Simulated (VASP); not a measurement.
# Ge4S3 (P-43m) in VASP: a series of runs

The runs below take Ge4S3 through single point, with PBE.

Everything below comes from runs of VASP 6.6.1. Logs are shortened: lines on timing, memory, paths and dates and some standing lists are left out, and cuts for length are marked.

## (1) The cell of the first run

Symmetry: P-43m, No. 215, cubic system. Conventional cell: a = 5.378 Å, b = 5.378 Å, c = 5.378 Å, α = 90.00°, β = 90.00°, γ = 90.00°. Within 3.4 Å of Ge (site symmetry 3m) lie 3 S at 2.54 Å and 3 Ge at 2.98 Å. Within 3.4 Å of S (site symmetry -42m) lie 4 Ge at 2.54 Å.

## (2) Single point, PBE

INCAR reads:

```
  PREC = Accurate
  ENCUT = 500
  EDIFF = 1E-6
  ISMEAR = 0
  SIGMA = 0.2
  LREAL = F
  LASPH = T
  NELM = 120
  ALGO = Normal
  ISIF = 2
  LWAVE = F
  LCHARG = F
  GGA = PE
  NBANDS = 46
  GGA_COMPAT = F
```

KPOINTS reads:

```
regular mesh
0
Gamma
  3 3 3
```

POSCAR reads:

```
Ge4S3
1.0
    5.3776038126      0.0000000000      0.0000000000
    0.0000000000      5.3776038126      0.0000000000
    0.0000000000      0.0000000000      5.3776038126
Ge S
4 3
Direct
    0.8041731499      0.8041731499      0.1958268501
    0.1958268501      0.8041731499      0.8041731499
    0.1958268501      0.1958268501      0.1958268501
    0.8041731499      0.1958268501      0.8041731499
    0.5000000000      0.0000000000      0.5000000000
    0.0000000000      0.5000000000      0.5000000000
    0.5000000000      0.5000000000      0.0000000000
```

Potentials or basis: VASP PAW PBE potentials, release 64 (Ge_d, S).

The run is started by

```
cat potpaw_PBE.64/Ge_d/POTCAR potpaw_PBE.64/S/POTCAR > POTCAR
mpirun -np 1 vasp_std > vasp.out
```

OUTCAR:

```text
PREC = Accurate
   ENCUT = 500
   EDIFF = 1E-6
   ISMEAR = 0
   LREAL = F
   LASPH = T
   NELM = 120
   ISIF = 2
   GGA = PE

 ion  position               nearest neighbor table
   1  0.804  0.804  0.196-   5 2.54   6 2.54   7 2.54
   2  0.196  0.804  0.804-   5 2.54   6 2.54   7 2.54
   3  0.196  0.196  0.196-   5 2.54   6 2.54   7 2.54
   4  0.804  0.196  0.804-   5 2.54   6 2.54   7 2.54
   5  0.500  0.000  0.500-   1 2.54   2 2.54   3 2.54   4 2.54
   6  0.000  0.500  0.500-   1 2.54   2 2.54   3 2.54   4 2.54
   7  0.500  0.500  0.000-   1 2.54   2 2.54   3 2.54   4 2.54

  LATTYP: Found a simple cubic cell.
 ALAT       =     5.3776038126

  Lattice vectors:

 A1 = (   5.3776038126,   0.0000000000,   0.0000000000)
 A2 = (   0.0000000000,   5.3776038126,   0.0000000000)
 A3 = (   0.0000000000,   0.0000000000,   5.3776038126)

Analysis of symmetry for initial positions (statically):
=====================================================================
 Subroutine PRICEL returns:
 Original cell was already a primitive cell.

 Routine SETGRP: Setting up the symmetry group for a
 simple cubic supercell.

 Subroutine GETGRP returns: Found 24 space group operations
 (whereof 24 operations were pure point group operations)
 out of a pool of 48 trial point group operations.

The static configuration has the point symmetry T_d .

Analysis of symmetry for dynamics (positions and initial velocities):
=====================================================================
 Subroutine PRICEL returns:
 Original cell was already a primitive cell.

 Routine SETGRP: Setting up the symmetry group for a
 simple cubic supercell.

 Subroutine GETGRP returns: Found 24 space group operations
 (whereof 24 operations were pure point group operations)
 out of a pool of 48 trial point group operations.

The dynamic configuration has the point symmetry T_d .

 Subroutine INISYM returns: Found 24 space group operations
 (whereof 24 operations are pure point group operations),
 and found     1 'primitive' translations

----------------------------------------------------------------------------------------

                                     Primitive cell

  volume of cell :     155.5129

[... 76 lines left out ...]
   NELM   =    120;   NELMIN=  2; NELMDL= -5     # of ELM steps
   EDIFF  = 0.1E-05   stopping-criterion for ELM
   LREAL  =      F    real-space projection
   EDIFFG = 0.1E-04   stopping-criterion for IOM
   NSW    =      0    number of steps for IOM
   IBRION =     -1    ionic relax: 0-MD 1-quasi-New 2-CG
   NFREE  =      0    steps in history (QN), initial steepest desc. (CG)
   ISIF   =      2    stress and relaxation
   ISYM   =      2    0-nonsym 1-usesym 2-fastsym
   POTIM  = 0.5000    time-step for ionic-motion
   TEBEG  =    0.0;   TEEND  =   0.0 temperature during run
   PSTRESS=    0.0 pullay stress
   NELECT =      74.0000    total number of electrons
   NUPDOWN=      -1.0000    fix difference up-down
   EMIN   =  10.00;   EMAX   =-10.00  energy-range for DOS
   EFERMI =   0.00;   METHOD = LEGACY
   ISMEAR =     0;   SIGMA  =   0.20  broadening in eV -4-tet -1-fermi 0-gaus
   EFERMI_NEDOS =   21; number of points for ismear=-14 and -15
   IALGO  =     38    algorithm
   IMIX   =      4    mixing-type and parameters
     AMIX     =   0.40;   BMIX     =  1.00
     AMIX_MAG =   1.60;   BMIX_MAG =  1.00
  volume/ion in A,a.u.               =      22.22       149.92
  Fermi-wavevector in a.u.,A,eV,Ry     =   1.278095  2.415250 22.225495  1.633528
  Thomas-Fermi vector in A             =   2.410658
   LORBIT       =      0    0 simple, 1 ext, 2 COOP (PROOUT), +10 PAW based schemes
   GGA     = PE    functional components
   LHFCALC =     F    Hartree Fock is set to
   AEXX    =    0.0000 exact exchange contribution
   IVDW    =     0    specifies the selected vdW correction
   LEPSILON=     F    determine dielectric tensor
   LRPA    =     F    only Hartree local field effects (RPA)
 non-spin polarized calculation
 Gauss-broadening in eV      SIGMA  =   0.20
  energy-cutoff  :      500.00
  volume of cell :      155.51
 maximum number of plane-waves:      3972
 NGX is ok and might be reduce to    40

 number of electron      74.0000044 magnetization

 Free energy of the ion-electron system (eV)
  ---------------------------------------------------
  ext. energy  EPLUGINS =         0.00000000
  ---------------------------------------------------
  free energy    TOTEN  =       -30.27356274 eV

  energy without entropy =      -30.13916644  energy(sigma->0) =      -30.20636459

 E-fermi :   5.2688     XC(G=0):  -9.7739

 val. band max:        5.0837279742   @ k =   0.3333   0.3333   0.3333
 cond. band min:       5.3024308471   @ k =   0.3333   0.3333   0.0000
 fundamental gap:      0.2187028729
 Fermi energy:         5.2688104843

 k-point     1 :       0.0000    0.0000    0.0000
  band No.  band energies     occupation
      1     -20.0575      2.00000
      2     -20.0575      2.00000
      3     -20.0421      2.00000
      4     -20.0387      2.00000
      5     -20.0387      2.00000
      6     -20.0387      2.00000
[... 185 lines left out ...]
     45       9.5765      0.00000
     46       9.6749      0.00000

------------------------ aborting loop because EDIFF is reached ----------------------------------------

  FORCE on cell =-STRESS in cart. coord.  units (eV):
  Direction    XX          YY          ZZ          XY          YZ          ZX
  --------------------------------------------------------------------------------------
  -------------------------------------------------------------------------------------
  Total       -0.2053987     -0.2053987     -0.2053987      0.0000000      0.0000000     -0.0000000
  in kB       -2.1161280     -2.1161280     -2.1161280      0.0000000      0.0000000     -0.0000000
  external PRESSURE =      -2.1161280 kB  Pullay stress =       0.0000000 kB

 VOLUME and BASIS-vectors are now :
 -----------------------------------------------------------------------------
  energy-cutoff  :      500.00
  volume of cell :      155.51
      direct lattice vectors                 reciprocal lattice vectors
     5.377603813  0.000000000  0.000000000     0.185956429  0.000000000  0.000000000
     0.000000000  5.377603813  0.000000000     0.000000000  0.185956429  0.000000000
     0.000000000  0.000000000  5.377603813     0.000000000  0.000000000  0.185956429

 POSITION                                       TOTAL-FORCE (eV/Angst)
 -----------------------------------------------------------------------------------
      4.32452      4.32452      1.05308        -0.010513     -0.010513      0.010513
      1.05308      4.32452      4.32452         0.010513     -0.010513     -0.010513
      1.05308      1.05308      1.05308         0.010513      0.010513      0.010513
      4.32452      1.05308      4.32452        -0.010513      0.010513     -0.010513
      2.68880      0.00000      2.68880         0.000000      0.000000      0.000000
      0.00000      2.68880      2.68880         0.000000      0.000000      0.000000
      2.68880      2.68880      0.00000        -0.000000      0.000000      0.000000
 -----------------------------------------------------------------------------------
    total drift:                               -0.000000     -0.000000     -0.000000

  FREE ENERGIE OF THE ION-ELECTRON SYSTEM (eV)
  ---------------------------------------------------
  free  energy   TOTEN  =       -30.2735627448 eV

  energy  without entropy=      -30.1391664413  energy(sigma->0) =      -30.20636459
```

stdout:

```text
POSCAR found type information on POSCAR GeS
 POSCAR found :  2 types and       7 ions
 scaLAPACK will be used
 LDA part: xc-table for (Slater+PW92), standard interpolation
 POSCAR, INCAR and KPOINTS ok, starting setup
 FFT: planning ... GRIDC
 FFT: planning ... GRID_SOFT
 FFT: planning ... GRID
 WAVECAR not read
 entering main loop
```

It took 26 s on 1 thread of Intel Xeon (Emerald Rapids), shared host; peak memory 0.24 GiB.

What came out:

```
Free energy            : -30.2736 eV
Pressure               : -0.2 GPa
Largest force          : 0.018 eV/Å
Band gap on the k mesh : zero (bands 37 and 38 overlap by 1.49 eV)
```

Forces on the atoms (eV/Å):
```
Ge  -0.011 -0.011  0.011
Ge   0.011 -0.011 -0.011
Ge   0.011  0.011  0.011
Ge  -0.011  0.011 -0.011
S    0.000  0.000  0.000
S    0.000  0.000  0.000
S    0.000  0.000  0.000
```

Caveat: the k points lie up to 0.39 Å⁻¹ apart, too coarse for converged energies and pressures of a metal.

## (3) Single point, PBE

INCAR reads:

```
SYSTEM = Ge4S3
  ALGO = Normal
  EDIFF = 1E-6
  ENCUT = 500
  GGA = PE
  GGA_COMPAT = .FALSE.
  ISIF = 2
  ISMEAR = 0
  LASPH = .TRUE.
  LCHARG = .FALSE.
  LREAL = .FALSE.
  LWAVE = .FALSE.
  NBANDS = 46
  NELM = 120
  PREC = Accurate
  SIGMA = 0.2
```

KPOINTS reads:

```
k-points
0
G
  3 3 3
  0 0 0
```

POSCAR reads:

```
Ge4S3
1.0
    5.3756163371      0.0000000000      0.0000000000
    0.0000000000      5.3756163371      0.0000000000
    0.0000000000      0.0000000000      5.3756163371
Ge S
4 3
Direct
    0.6961695670      0.3038304330      0.3038304330
    0.3038304330      0.6961695670      0.3038304330
    0.3038304330      0.3038304330      0.6961695670
    0.6961695670      0.6961695670      0.6961695670
    0.0000000000      0.0000000000      0.5000000000
    0.5000000000      0.0000000000      0.0000000000
    0.0000000000      0.5000000000      0.0000000000
```

Potentials or basis: VASP PAW PBE potentials, release 64 (Ge_d, S).

The run is started by

```
cat potpaw_PBE.64/Ge_d/POTCAR potpaw_PBE.64/S/POTCAR > POTCAR
mpirun -np 1 vasp_std > vasp.out
```

OUTCAR:

```text
SYSTEM = Ge4S3
   EDIFF = 1E-6
   ENCUT = 500
   GGA = PE
   ISIF = 2
   ISMEAR = 0
   LASPH = .TRUE.
   LREAL = .FALSE.
   NELM = 120
   PREC = Accurate

 ion  position               nearest neighbor table
   1  0.696  0.304  0.304-   5 2.54   6 2.54   7 2.54
   2  0.304  0.696  0.304-   5 2.54   6 2.54   7 2.54
   3  0.304  0.304  0.696-   5 2.54   6 2.54   7 2.54
   4  0.696  0.696  0.696-   5 2.54   6 2.54   7 2.54
   5  0.000  0.000  0.500-   1 2.54   2 2.54   3 2.54   4 2.54
   6  0.500  0.000  0.000-   1 2.54   2 2.54   3 2.54   4 2.54
[... 384 lines left out ...]
  Total       -0.0818324     -0.0818324     -0.0818324      0.0000000     -0.0000000      0.0000000
  in kB       -0.8440166     -0.8440166     -0.8440166      0.0000000     -0.0000000      0.0000000
  external PRESSURE =      -0.8440166 kB  Pullay stress =       0.0000000 kB

 VOLUME and BASIS-vectors are now :
 -----------------------------------------------------------------------------
  energy-cutoff  :      500.00
  volume of cell :      155.34
      direct lattice vectors                 reciprocal lattice vectors
     5.375616337  0.000000000  0.000000000     0.186025181  0.000000000  0.000000000
     0.000000000  5.375616337  0.000000000     0.000000000  0.186025181  0.000000000
     0.000000000  0.000000000  5.375616337     0.000000000  0.000000000  0.186025181

 POSITION                                       TOTAL-FORCE (eV/Angst)
 -----------------------------------------------------------------------------------
      3.74234      1.63328      1.63328        -0.009044      0.009044      0.009044
      1.63328      3.74234      1.63328         0.009044     -0.009044      0.009044
      1.63328      1.63328      3.74234         0.009044      0.009044     -0.009044
      3.74234      3.74234      3.74234        -0.009044     -0.009044     -0.009044
      0.00000      0.00000      2.68781         0.000000      0.000000     -0.000000
      2.68781      0.00000      0.00000         0.000000      0.000000     -0.000000
      0.00000      2.68781      0.00000        -0.000000      0.000000     -0.000000
 -----------------------------------------------------------------------------------
    total drift:                               -0.000000     -0.000000     -0.000000

  FREE ENERGIE OF THE ION-ELECTRON SYSTEM (eV)
  ---------------------------------------------------
  free  energy   TOTEN  =       -30.2735866736 eV

  energy  without entropy=      -30.1397809266  energy(sigma->0) =      -30.20668380
```

OSZICAR:

```text
N       E                     dE             d eps       ncg     rms          rms(c)
DAV:   1     0.834890113639E+03    0.83489E+03   -0.33410E+04   446   0.357E+03
DAV:   2     0.127543857401E+03   -0.70735E+03   -0.68399E+03   368   0.924E+02
DAV:   3    -0.196188272052E+02   -0.14716E+03   -0.14328E+03   430   0.221E+02
DAV:   4    -0.304232081926E+02   -0.10804E+02   -0.10686E+02   448   0.664E+01
DAV:   5    -0.307307486528E+02   -0.30754E+00   -0.30696E+00   442   0.120E+01    0.140E+01
DAV:   6    -0.302936835229E+02    0.43707E+00   -0.10013E+00   500   0.509E+00    0.893E+00
DAV:   7    -0.302731699677E+02    0.20514E-01   -0.39839E-01   436   0.225E+00    0.187E+00
DAV:   8    -0.302735373261E+02   -0.36736E-03   -0.34630E-02   452   0.122E+00    0.406E-01
DAV:   9    -0.302733770364E+02    0.16029E-03   -0.52094E-03   468   0.341E-01    0.141E-01
DAV:  10    -0.302735385943E+02   -0.16156E-03   -0.81592E-04   436   0.154E-01    0.450E-02
DAV:  11    -0.302735856294E+02   -0.47035E-04   -0.15558E-04   436   0.570E-02    0.106E-02
DAV:  12    -0.302735859811E+02   -0.35169E-06   -0.27994E-05   430   0.307E-02    0.928E-03
DAV:  13    -0.302735866736E+02   -0.69254E-06   -0.58073E-06   340   0.808E-03
   1 F= -.30273587E+02 E0= -.30206684E+02  d E =-.133806E+00
```

stdout:

```text
POSCAR found type information on POSCAR GeS
 POSCAR found :  2 types and       7 ions
 scaLAPACK will be used
 LDA part: xc-table for (Slater+PW92), standard interpolation
 POSCAR, INCAR and KPOINTS ok, starting setup
 FFT: planning ... GRIDC
 FFT: planning ... GRID_SOFT
 FFT: planning ... GRID
 WAVECAR not read
 entering main loop
```

Run time: 29 s. Hardware: 1 thread of Intel Xeon (Emerald Rapids), shared host; peak memory 0.24 GiB.

Results:

| Quantity | Value |
| --- | --- |
| Free energy | -30.2736 eV |
| Pressure | -0.1 GPa |
| Largest force | 0.016 eV/Å |
| Band gap on the k mesh | zero (bands 37 and 38 overlap by 1.49 eV) |

Forces in eV/Å, atoms in the order of the input:
```
Ge  -0.009  0.009  0.009
Ge   0.009 -0.009  0.009
Ge   0.009  0.009 -0.009
Ge  -0.009 -0.009 -0.009
S    0.000  0.000  0.000
S    0.000  0.000  0.000
S    0.000  0.000  0.000
```

Caveat: the k points lie up to 0.39 Å⁻¹ apart, too coarse for converged energies and pressures of a metal.

The gap in the log of VASP goes by the Fermi energy; the results here count the filled bands.